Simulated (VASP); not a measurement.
# AlNi (Pm-3m) in VASP: single point with PBE

Aim: the single point of AlNi with PBE.

Everything below comes from runs of VASP 6.6.1. Logs are shortened: lines on timing, memory, paths and dates and some standing lists are left out, and cuts for length are marked.

## 1. The cell of the first run

The structure is cubic, space group Pm-3m (No. 221). Conventional cell: a = 2.881 Å, b = 2.881 Å, c = 2.881 Å, α = 90.00°, β = 90.00°, γ = 90.00°. Al (site symmetry m-3m) has 8 Ni at 2.50 Å and 6 Al at 2.88 Å within 3.3 Å. Within 3.3 Å of Ni (site symmetry m-3m) lie 8 Al at 2.50 Å and 6 Ni at 2.88 Å.

## 2. Single point, PBE

File INCAR:

```
PREC     = Accurate       # precision mode
ENCUT    = 600            # plane-wave cutoff, eV
EDIFF    = 1E-6           # SCF threshold, eV
ISMEAR   = 0              # smearing method
SIGMA    = 0.1            # smearing width, eV
LREAL    = F              # projectors in reciprocal space
LASPH    = T              # aspherical terms in the spheres
NELM     = 120            # most SCF steps
ALGO     = Normal         # electronic algorithm
ISIF     = 2              # what is computed and relaxed
LWAVE    = F              # write WAVECAR
LCHARG   = F              # write CHGCAR
GGA      = PE             # functional
NBANDS   = 14             # bands
GGA_COMPAT= F
```

File KPOINTS:

```
Automatic mesh
0
Gamma
  14 14 14
```

File POSCAR:

```
AlNi
1.0
    2.8810000000      0.0000000000      0.0000000000
    0.0000000000      2.8810000000      0.0000000000
    0.0000000000      0.0000000000      2.8810000000
Al Ni
1 1
Direct
    0.0000000000      0.0000000000      0.0000000000
    0.5000000000      0.5000000000      0.5000000000
```

Potentials or basis: VASP PAW PBE potentials, release 64 (Al, Ni).

On the command line:

```console
cat potpaw_PBE.64/Al/POTCAR potpaw_PBE.64/Ni/POTCAR > POTCAR
mpirun -np 1 vasp_std > vasp.out
```

OUTCAR:

```text
PREC = Accurate
   ENCUT = 600
   EDIFF = 1E-6
   ISMEAR = 0
   LREAL = F
   LASPH = T
   NELM = 120
   ISIF = 2
   GGA = PE

 ion  position               nearest neighbor table
   1  0.000  0.000  0.000-   2 2.50   2 2.50   2 2.50   2 2.50   2 2.50   2 2.50   2 2.50   2 2.50

   2  0.500  0.500  0.500-   1 2.50   1 2.50   1 2.50   1 2.50   1 2.50   1 2.50   1 2.50   1 2.50

  LATTYP: Found a simple cubic cell.
 ALAT       =     2.8810000000

  Lattice vectors:

 A1 = (   2.8810000000,   0.0000000000,   0.0000000000)
 A2 = (   0.0000000000,   2.8810000000,   0.0000000000)
 A3 = (   0.0000000000,   0.0000000000,   2.8810000000)

Analysis of symmetry for initial positions (statically):
=====================================================================
 Subroutine PRICEL returns:
 Original cell was already a primitive cell.

 Routine SETGRP: Setting up the symmetry group for a
 simple cubic supercell.

 Subroutine GETGRP returns: Found 48 space group operations
 (whereof 48 operations were pure point group operations)
 out of a pool of 48 trial point group operations.

The static configuration has the point symmetry O_h .

Analysis of symmetry for dynamics (positions and initial velocities):
=====================================================================
 Subroutine PRICEL returns:
 Original cell was already a primitive cell.

 Routine SETGRP: Setting up the symmetry group for a
 simple cubic supercell.

 Subroutine GETGRP returns: Found 48 space group operations
 (whereof 48 operations were pure point group operations)
 out of a pool of 48 trial point group operations.

The dynamic configuration has the point symmetry O_h .

 Subroutine INISYM returns: Found 48 space group operations
 (whereof 48 operations are pure point group operations),
 and found     1 'primitive' translations

----------------------------------------------------------------------------------------

                                     Primitive cell

  volume of cell :      23.9128

  direct lattice vectors                    reciprocal lattice vectors
     2.881000000  0.000000000  0.000000000     0.347101701  0.000000000  0.000000000
     0.000000000  2.881000000  0.000000000     0.000000000  0.347101701  0.000000000
     0.000000000  0.000000000  2.881000000     0.000000000  0.000000000  0.347101701

  length of vectors
     2.881000000  2.881000000  2.881000000     0.347101701  0.347101701  0.347101701

[... 90 lines left out ...]
   PSTRESS=    0.0 pullay stress
   NELECT =      13.0000    total number of electrons
   NUPDOWN=      -1.0000    fix difference up-down
   EMIN   =  10.00;   EMAX   =-10.00  energy-range for DOS
   EFERMI =   0.00;   METHOD = LEGACY
   ISMEAR =     0;   SIGMA  =   0.10  broadening in eV -4-tet -1-fermi 0-gaus
   EFERMI_NEDOS =   21; number of points for ismear=-14 and -15
   IALGO  =     38    algorithm
   IMIX   =      4    mixing-type and parameters
     AMIX     =   0.40;   BMIX     =  1.00
     AMIX_MAG =   1.60;   BMIX_MAG =  1.00
  volume/ion in A,a.u.               =      11.96        80.69
  Fermi-wavevector in a.u.,A,eV,Ry     =   1.336122  2.524904 24.289410  1.785221
  Thomas-Fermi vector in A             =   2.464773
   LORBIT       =      0    0 simple, 1 ext, 2 COOP (PROOUT), +10 PAW based schemes
   GGA     = PE    functional components
   LHFCALC =     F    Hartree Fock is set to
   AEXX    =    0.0000 exact exchange contribution
   IVDW    =     0    specifies the selected vdW correction
   LEPSILON=     F    determine dielectric tensor
   LRPA    =     F    only Hartree local field effects (RPA)
 non-spin polarized calculation
 Gauss-broadening in eV      SIGMA  =   0.10
  energy-cutoff  :      600.00
  volume of cell :       23.91
 maximum number of plane-waves:       840
 NGX is ok and might be reduce to    24

 number of electron      13.0000015 magnetization

 Free energy of the ion-electron system (eV)
  ---------------------------------------------------
  ext. energy  EPLUGINS =         0.00000000
  ---------------------------------------------------
  free energy    TOTEN  =       -10.53739343 eV

  energy without entropy =      -10.53228639  energy(sigma->0) =      -10.53483991

 E-fermi :   9.9953     XC(G=0): -12.0482

 val. band max:        9.9887171880   @ k =   0.3571   0.1429   0.1429
 cond. band min:      10.0309232118   @ k =   0.3571   0.2857   0.0714
 fundamental gap:      0.0422060238
 Fermi energy:         9.9952739896

 k-point     1 :       0.0000    0.0000    0.0000
  band No.  band energies     occupation
      1      -1.1120      2.00000
      2       6.8003      2.00000
      3       6.8003      2.00000
      4       8.4850      2.00000
      5       8.4850      2.00000
      6       8.4850      2.00000
      7      15.5256      0.00000
      8      15.5256      0.00000
      9      15.5256      0.00000
     10      18.1506      0.00000
     11      18.1506      0.00000
     12      23.7678      0.00000
     13      30.9529      0.00000
     14      30.9529      0.00000
[... 377 lines left out ...]
      1       1.9237      2.00000
      2       5.7872      2.00000
      3       7.1768      2.00000
      4       7.7096      2.00000
      5       7.9578      2.00000
      6       8.2948      2.00000
      7       9.9187      1.72128
      8      13.7616      0.00000
      9      17.8528      0.00000
     10      19.1671      0.00000
     11      21.5678      0.00000
     12      23.8625      0.00000
     13      26.1170      0.00000
     14      27.6122      0.00000

 [... further k-points ...]

------------------------ aborting loop because EDIFF is reached ----------------------------------------

  FORCE on cell =-STRESS in cart. coord.  units (eV):
  Direction    XX          YY          ZZ          XY          YZ          ZX
  --------------------------------------------------------------------------------------
  -------------------------------------------------------------------------------------
  Total        0.2971845      0.2971845      0.2971845      0.0000000      0.0000000      0.0000000
  in kB       19.9116380     19.9116380     19.9116380      0.0000000      0.0000000      0.0000000
  external PRESSURE =      19.9116380 kB  Pullay stress =       0.0000000 kB

 VOLUME and BASIS-vectors are now :
 -----------------------------------------------------------------------------
  energy-cutoff  :      600.00
  volume of cell :       23.91
      direct lattice vectors                 reciprocal lattice vectors
     2.881000000  0.000000000  0.000000000     0.347101701  0.000000000  0.000000000
     0.000000000  2.881000000  0.000000000     0.000000000  0.347101701  0.000000000
     0.000000000  0.000000000  2.881000000     0.000000000  0.000000000  0.347101701

 POSITION                                       TOTAL-FORCE (eV/Angst)
 -----------------------------------------------------------------------------------
      0.00000      0.00000      0.00000         0.000000      0.000000      0.000000
      1.44050      1.44050      1.44050         0.000000      0.000000      0.000000
 -----------------------------------------------------------------------------------
    total drift:                                0.000000      0.000000     -0.000000

  FREE ENERGIE OF THE ION-ELECTRON SYSTEM (eV)
  ---------------------------------------------------
  free  energy   TOTEN  =       -10.5373934309 eV

  energy  without entropy=      -10.5322863944  energy(sigma->0) =      -10.53483991
```

OSZICAR:

```text
N       E                     dE             d eps       ncg     rms          rms(c)
DAV:   1     0.443289111540E+02    0.44329E+02   -0.59687E+03  3400   0.109E+03
DAV:   2    -0.999686324222E+01   -0.54326E+02   -0.49155E+02  3618   0.192E+02
DAV:   3    -0.119428694717E+02   -0.19460E+01   -0.19240E+01  4212   0.395E+01
DAV:   4    -0.119699553493E+02   -0.27086E-01   -0.27077E-01  4064   0.419E+00
DAV:   5    -0.119707646920E+02   -0.80934E-03   -0.80932E-03  4180   0.796E-01    0.119E+01
DAV:   6    -0.138284686574E+02   -0.18577E+01   -0.45400E+01  3912   0.940E+01    0.156E+01
DAV:   7    -0.105630372092E+02    0.32654E+01   -0.13497E+01  3984   0.564E+01    0.986E-01
DAV:   8    -0.105510750198E+02    0.11962E-01   -0.27462E-01  4276   0.551E+00    0.982E-01
DAV:   9    -0.105377047211E+02    0.13370E-01   -0.44314E-02  4314   0.273E+00    0.187E-01
DAV:  10    -0.105373939831E+02    0.31074E-03   -0.14869E-03  4628   0.517E-01    0.699E-02
DAV:  11    -0.105373943130E+02   -0.32986E-06   -0.39671E-05  4086   0.502E-02    0.121E-02
DAV:  12    -0.105373934309E+02    0.88207E-06   -0.28221E-06  3608   0.246E-02
   1 F= -.10537393E+02 E0= -.10534840E+02  d E =-.510704E-02
```

stdout:

```text
POSCAR found type information on POSCAR AlNi
 POSCAR found :  2 types and       2 ions
 scaLAPACK will be used
 LDA part: xc-table for (Slater+PW92), standard interpolation
 POSCAR, INCAR and KPOINTS ok, starting setup
 FFT: planning ... GRIDC
 FFT: planning ... GRID_SOFT
 FFT: planning ... GRID
 WAVECAR not read
 entering main loop
```

Wall time 20 s (1 thread of Intel Xeon 8481C, shared host); peak memory 0.17 GiB.

Results:

- Free energy: -10.5374 eV
- Pressure: 2.0 GPa
- Band gap on the k mesh: zero (an odd number of electrons rules out a gap without spin polarisation)

The gap in the log of VASP goes by the Fermi energy; the results here count the filled bands.